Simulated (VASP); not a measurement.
A run of VASP 6.6.1:

File INCAR:

```
SYSTEM = Hg
  PREC = Accurate
  ENCUT = 500
  EDIFF = 1E-6
  ISMEAR = -1
  SIGMA = 0.1
  LREAL = .False.
  LASPH = .True.
  NELM = 120
  ALGO = Normal
  ISIF = 2
  LWAVE = .False.
  LCHARG = .True.
  GGA = B5
  ALDAX = 1.0
  AGGAX = 1.0
  AGGAC = 1.0
  ALDAC = 0.0
  LELF = .True.
  LVHAR = .True.
  NBANDS = 12
  GGA_COMPAT = .False.
```

File KPOINTS:

```
Automatic mesh
0
Gamma
  11 11 11
  0 0 0
```

Contents of POSCAR:

```
Hg
1.0
    4.7576820151      0.0000000000      0.0000000000
    0.0000000000      4.7576820151      0.0000000000
    0.0000000000      0.0000000000      4.7576820151
Hg
1
Direct
    0.0000000000      0.0000000000      0.0000000000
```

Potentials or basis: VASP PAW PBE potentials, release 64 (Hg).

Launch:

```bash
$ cat potpaw_PBE.64/Hg/POTCAR > POTCAR
$ mpirun -np 1 vasp_std > vasp.out
```

Hardware: 1 thread of Intel Xeon 8481C, on a shared host.

How long does it take, and how much memory?

Wall time 47 s on 1 thread of Intel Xeon 8481C, with other jobs on the host, peak memory 0.24 GiB. Counts: scf iterations 11, k points 56.
